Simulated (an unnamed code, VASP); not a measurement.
**In2Te2O in VASP and in the unnamed code**

```
CELL_PARAMETERS angstrom
4.43608 0.00000 0.00000
-2.21804 3.84175 0.00000
0.00000 0.00000 10.56050
ATOMIC_POSITIONS crystal
In 0.00000 0.00000 0.81343
In 0.00000 0.00000 0.18657
Te 0.33333 0.66667 0.30928
Te 0.66667 0.33333 0.69072
O 0.00000 0.00000 0.00000
```

Alike in both runs: functional PBE; k mesh 6 × 6 × 4; no spin polarisation.

The unnamed code relaxed the structure, and its values are those at the end. VASP's run is a single point on that final structure, the one shown.

|  | VASP | unnamed code |
| --- | --- | --- |
| version | VASP 6.6.1 | unnamed code |
| potentials or method | VASP PAW PBE potentials, release 64 (In_d, Te, O) | scalar-relativistic, plane waves, PAW |
| plane-wave cutoff (eV) | 520 | 420 |
| occupations | gaussian, width 0.01 eV | fixed |
| valence electrons in the cell | 44 | 64 |

The unnamed code gave:

```
gap on the k mesh at the Fermi level (eV) : 1.10
least direct gap on the mesh (eV)         : 1.10
pressure (GPa)                            : 0.0
rms of the force components (eV/Å)        : 0.000
```

**Question.** Which values does VASP return?

**Answer.** gap on the k mesh at the Fermi level (eV): 1.08; least direct gap on the mesh (eV): 1.08; pressure (GPa): 0.1; rms of the force components (eV/Å): 0.019.

VASP's potentials hold 44 valence electrons a cell and the unnamed code's 64, so a difference there can come from the potentials and not from the codes.

Neither program's run includes spin-orbit coupling.

Time and hardware:

- unnamed code: 44 s of wall time on 3 threads of an Intel Xeon at 2.5 GHz (Skylake/Cascade Lake), started by `dft run input.yaml --threads 3 --pin off --max-ram 7680MiB --backend cpu --events-out ev --progress --plain --runs-dir out`.

Each time is that of a single run on a host shared with other jobs, which can slow it. The unnamed code's time covers its whole relaxation, of 6 steps. The unnamed code was a development build.
